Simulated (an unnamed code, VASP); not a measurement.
## Cu in VASP and in the unnamed code

The input POSCAR:

```
Cu
1.0
    0.0000000000      1.8194705475      1.8194705475
    1.8194705475      0.0000000000      1.8194705475
    1.8194705475      1.8194705475      0.0000000000
Cu
1
Direct
    0.0000000000      0.0000000000      0.0000000000
```

INCAR.step1

```
PREC = Accurate
ENCUT = 520
EDIFF = 1E-5
ISMEAR = -1
SIGMA = 0.05
LREAL = F
LASPH = T
NELM = 120
ALGO = Normal
ISIF = 2
LWAVE = T
LCHARG = F
NBANDS = 12
GGA = PE
GGA_COMPAT = F
```

INCAR.step2

```
PREC = Accurate
ENCUT = 520
EDIFF = 1E-6
ISMEAR = -1
SIGMA = 0.05
LREAL = F
LASPH = T
NELM = 120
ALGO = Normal
ISIF = 2
LWAVE = F
LCHARG = F
GGA = PE
LHFCALC = T
HFSCREEN = 0.2079
PRECFOCK = Normal
NBANDS = 12
ISTART = 1
GGA_COMPAT = F
```

File KPOINTS:

```
regular mesh
0
Gamma
  7 7 7
```

The input input.yaml:

```yaml
crystal:
  lattice:
    - [0.0, 1.8194705475, 1.8194705475]
    - [1.8194705475, 0.0, 1.8194705475]
    - [1.8194705475, 1.8194705475, 0.0]
  atoms:
    - { symbol: Cu, position: [0.0, 0.0, 0.0] }
hamiltonian:
  xc: hse06
  pseudopotentials: { kind: paw }
kpoints:
  mp_grid: { grid: [7, 7, 7] }
scf:
  occupations: { method: fermi_dirac, width: 0.05 }
output:
  forces: true
  stress: true
  eigenvalues: true
```

Alike in both runs: task single point; functional HSE06; k mesh 7 × 7 × 7; occupations fermi-dirac, width 0.05 eV; no spin polarisation.

```csv
,VASP,unnamed code
version,VASP 6.6.1,unnamed code
potentials or method,"VASP PAW PBE potentials, release 64 (Cu)",unnamed-code PAW
plane-wave cutoff (eV),520,420
valence electrons in the cell,11,19
```

```tsv
	VASP	unnamed code	unnamed code less VASP
gap on the k mesh at the Fermi level (eV)	none	none	-
pressure (GPa)	-0.8	-1.0	-0.23
```

A gap of «none» marks a metal or a gap that the smearing closes. VASP's potentials hold 11 valence electrons a cell and the unnamed code's 19, so a difference there can come from the potentials and not from the codes.

The k mesh is coarse, so the values compare programs but aren't converged.

How long it took:

- unnamed code: 7.4 s of wall time on 2 threads of an Arm Neoverse V2, started by `dft run input.yaml --threads 2 --pin off --max-ram 5632MiB --backend cpu --events-out ev --progress --plain --runs-dir out`.

Each time is that of a single run on a shared host, so it is rough. A time includes anything else that the run computed. The unnamed code was a development build. These times show the scale of the cost.
